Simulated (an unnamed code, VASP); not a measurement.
**Two plane-wave programs on Ca8CO**

Contents of INCAR:

```
SYSTEM = Ca8CO
ALGO = Normal
DIPOL = 0.5 0.5 0.296
EDIFF = 1E-6
ENCUT = 520
GGA = PE
IDIPOL = 3
ISIF = 2
ISMEAR = 0
LASPH = .True.
LCHARG = .False.
LDIPOL = .True.
LREAL = .False.
LWAVE = .False.
NBANDS = 56
NELM = 100
PREC = Accurate
SIGMA = 0.1
```

The input KPOINTS:

```
k-points
0
Gamma
  6 6 1
  0 0 0
```

File POSCAR:

```
Ca8CO
1.0
    7.8132359319      0.0000000000      0.0000000000
   -3.9066179659      6.7664608028      0.0000000000
    0.0000000000      0.0000000000     21.1477493937
Ca C O
8 1 1
Direct
    0.3333333333      0.1666666667      0.1891454228
    0.3333333333      0.6666666667      0.1891454228
    0.8333333333      0.1666666667      0.1891454228
    0.8333333333      0.6666666667      0.1891454228
    0.1666666667      0.3333333333      0.3308980669
    0.1666666667      0.8333333333      0.3308980669
    0.6666666667      0.3333333333      0.3308980669
    0.6666666667      0.8333333333      0.3308980669
    0.5000000000      0.0000000000      0.4141220529
    0.5000000000      0.0000000000      0.4685013620
```

Input for the unnamed code:

```yaml
crystal:
  lattice:
    - [7.8132359319, 0.0, 0.0]
    - [-3.9066179659, 6.7664608028, 0.0]
    - [0.0, 0.0, 21.1477493937]
  atoms:
    - { symbol: Ca, position: [0.3333333333, 0.1666666667, 0.1891454228] }
    - { symbol: Ca, position: [0.3333333333, 0.6666666667, 0.1891454228] }
    - { symbol: Ca, position: [0.8333333333, 0.1666666667, 0.1891454228] }
    - { symbol: Ca, position: [0.8333333333, 0.6666666667, 0.1891454228] }
    - { symbol: Ca, position: [0.1666666667, 0.3333333333, 0.3308980669] }
    - { symbol: Ca, position: [0.1666666667, 0.8333333333, 0.3308980669] }
    - { symbol: Ca, position: [0.6666666667, 0.3333333333, 0.3308980669] }
    - { symbol: Ca, position: [0.6666666667, 0.8333333333, 0.3308980669] }
    - { symbol: C, position: [0.5, 0.0, 0.4141220529] }
    - { symbol: O, position: [0.5, 0.0, 0.468501362] }
basis:
  ecutwfc: 420
kpoints:
  mp_grid: { grid: [6, 6, 1] }
hamiltonian:
  xc: pbe
scf:
  occupations: { method: gaussian, width: 0.1 }
output:
  forces: true
  eigenvalues: true
efield:
  axis: 3
  dipole_correction: true
  ramp_width: 0.04
```

Alike in both runs: task single point; functional PBE; k mesh 6 × 6 × 1; occupations gaussian, width 0.1 eV; no spin polarisation.

```csv
,VASP,unnamed code
version,VASP 6.6.1,unnamed code
potentials or method,"VASP PAW PBE potentials, release 64 (Ca_sv, C, O)","scalar-relativistic, plane waves, PAW"
plane-wave cutoff (eV),520,420
valence electrons in the cell,90,90
```

The unnamed code gave:

- gap on the k mesh at the Fermi level (eV): none
- rms of the force components (eV/Å): 0.682

Task: What did VASP give for the same quantities?

Result: gap on the k mesh at the Fermi level (eV): none; rms of the force components (eV/Å): 0.903.

Atom by atom the forces differ by 0.224 eV/Å (rms over components). A gap of «none» marks a metal or a gap that the smearing closes.

Noted on VASP's run: the standard files for N, O and F lose accuracy on very short bonds.

How long it took:

- unnamed code: 5.9 s of wall time on 4 threads of an AMD EPYC 9B14 (Zen 4), started by `dft run input.yaml --threads 4 --pin off --max-ram 12288MiB --backend cpu --events-out ev --progress --plain --runs-dir out`.

Each run was timed once on a shared host, so it is rough. A time includes anything else that the run computed. The unnamed code was a development build.
